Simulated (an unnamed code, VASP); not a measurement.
## CdS5 in VASP and in the unnamed code

File INCAR:

```
ALGO = Normal ; EDIFF = 1E-6
EDIFFG = -0.08 ; ENCUT = 600
GGA = PE ; IBRION = 2
ISIF = 3 ; ISMEAR = 0
LASPH = T ; LCHARG = F
LREAL = F ; LWAVE = F
NELM = 100 ; NSW = 36
PREC = Accurate ; SIGMA = 0.2
```

File KPOINTS:

```
k-points
0
Gamma
  4 4 2
```

Contents of POSCAR:

```
CdS5
1.0
    4.2000000000      0.0000000000      0.0000000000
    0.0000000000      4.5000000000      0.0000000000
    0.0000000000      0.0000000000     14.3000000000
Cd S
2 10
Direct
    0.0000000000      0.0000000000      0.0000000000
    0.5000000000      0.5000000000      0.0000000000
    0.3750000000      0.6970000000      0.2830000000
    0.6250000000      0.3030000000      0.2830000000
    0.8750000000      0.3030000000      0.4070000000
    0.1250000000      0.6970000000      0.4070000000
    0.8750000000      0.8030000000      0.7170000000
    0.1250000000      0.1970000000      0.7170000000
    0.3750000000      0.1970000000      0.5930000000
    0.6250000000      0.8030000000      0.5930000000
    0.5000000000      0.0000000000      0.9050000000
    0.0000000000      0.5000000000      0.0950000000
```

Input for the unnamed code:

```yaml
crystal:
  lattice:
    - [4.2, 0.0, 0.0]
    - [0.0, 4.5, 0.0]
    - [0.0, 0.0, 14.3]
  atoms:
    - { symbol: Cd, position: [0.0, 0.0, 0.0] }
    - { symbol: Cd, position: [0.5, 0.5, 0.0] }
    - { symbol: S, position: [0.375, 0.697, 0.283] }
    - { symbol: S, position: [0.625, 0.303, 0.283] }
    - { symbol: S, position: [0.875, 0.303, 0.407] }
    - { symbol: S, position: [0.125, 0.697, 0.407] }
    - { symbol: S, position: [0.875, 0.803, 0.717] }
    - { symbol: S, position: [0.125, 0.197, 0.717] }
    - { symbol: S, position: [0.375, 0.197, 0.593] }
    - { symbol: S, position: [0.625, 0.803, 0.593] }
    - { symbol: S, position: [0.5, 0.0, 0.905] }
    - { symbol: S, position: [0.0, 0.5, 0.095] }
basis:
  ecutwfc: 420
kpoints:
  mp_grid: { grid: [4, 4, 2] }
hamiltonian:
  xc: pbe
scf:
  occupations: { method: gaussian, width: 0.2 }
  lower_state_search: "off"
output:
  forces: true
  stress: true
  eigenvalues: true
relax:
  adjacent_minimum: "off"
  f_tol: 0.08
  max_steps: 16
  cell: { stress_tol: 0.8 }
```

Alike in both runs: task relaxation of cell and atoms; functional PBE; k mesh 4 × 4 × 2; occupations gaussian, width 0.2 eV; no spin polarisation.

|  | VASP | unnamed code |
| --- | --- | --- |
| version | VASP 6.6.1 | unnamed code |
| potentials or method | VASP PAW PBE potentials, release 64 (Cd, S) | scalar-relativistic, plane waves, PAW |
| plane-wave cutoff (eV) | 600 | 420 |
| valence electrons in the cell | 84 | 100 |

The unnamed code gave:

| Item | Value |
| --- | --- |
| gap on the k mesh at the Fermi level, each at its own relaxed structure (eV) | 1.15 |
| relaxed volume (Å³/atom) | 30.65 |
| relaxed length of the cell vector where the two differ most in proportion (Å) | 15.872 |

Task: Which values does VASP return?

Result: gap on the k mesh at the Fermi level, each at its own relaxed structure (eV): 1.31; relaxed volume (Å³/atom): 32.71; relaxed length of the cell vector where the two differ most in proportion (Å): 16.713.

One of these differences is far larger than is usual between the two programs; its cause wasn't traced. VASP's potentials hold 84 valence electrons a cell and the unnamed code's 100, so a difference there can come from the potentials and not from the codes.

Noted on VASP's run: the volume moved by over 15 %.

Time and hardware:

- unnamed code: 130 s of wall time on 1 thread of an Intel Xeon 6975P-C (Granite Rapids), started by `dft run input.yaml --threads 1 --pin off --max-ram 2560MiB --backend cpu --events-out ev --progress --plain --runs-dir out`.

Each time is that of a single run on a shared host, so it is rough. The unnamed code's time covers its whole relaxation, of 10 steps. The unnamed code was a development build. These times show the scale of the cost.
